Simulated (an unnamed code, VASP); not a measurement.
Two plane-wave programs on Si3N4

```
Si N
1.0
     0.00000    3.72310    3.72310
     3.72310    0.00000    3.72310
     3.72310    3.72310    0.00000
Si N
6 8
Direct
  0.12500 0.12500 0.12500
  0.62500 0.12500 0.12500
  0.12500 0.12500 0.62500
  0.12500 0.62500 0.12500
  0.50000 0.50000 0.50000
  0.75000 0.75000 0.75000
  0.88240 0.88240 0.88240
  0.89720 0.36760 0.36760
  0.88240 0.88240 0.35280
  0.36760 0.89720 0.36760
  0.35280 0.88240 0.88240
  0.36760 0.36760 0.36760
  0.88240 0.35280 0.88240
  0.36760 0.36760 0.89720
```

Alike in both runs: task relaxation of the atoms; functional LDA; k mesh 5 × 5 × 5; no spin polarisation.

|  | VASP | unnamed code |
| --- | --- | --- |
| version | VASP 6.6.1 | unnamed code |
| potentials or method | VASP PAW LDA potentials, release 64 (Si, N) | scalar-relativistic, plane waves, PAW |
| plane-wave cutoff (eV) | 520 | 420 |
| occupations | gaussian, width 0.01 eV | fixed |
| valence electrons in the cell | 64 | 64 |

The unnamed code gave:

* gap on the k mesh at the Fermi level, each at its own relaxed structure (eV): 3.76

Question: Which values does VASP return?

Answer: gap on the k mesh at the Fermi level, each at its own relaxed structure (eV): 3.74.

LDA's correlation is that of Perdew and Zunger in VASP and of Perdew and Wang (1992) in the unnamed code. The unnamed code's warnings: stress scf threshold loose.

Cost of the runs:

|  | VASP | unnamed code |
| --- | --- | --- |
| wall time | not given | 1.7 s |
| run on | 1 core | 8 threads |
| processor | AMD EPYC 7R13 (Zen 3) | Intel Xeon Platinum 8488C (Sapphire Rapids) |
| launch command | `mpirun -np 1 vasp_std > vasp.out` | `dft run input.yaml --threads 8 --pin off --max-ram 32768MiB --backend cpu --events-out ev --progress --plain --runs-dir out` |

Each time is that of a single run on a host shared with other jobs, which can slow it. The unnamed code's time covers its whole relaxation, of 4 steps. The unnamed code was a development build. These times show the scale of the cost.
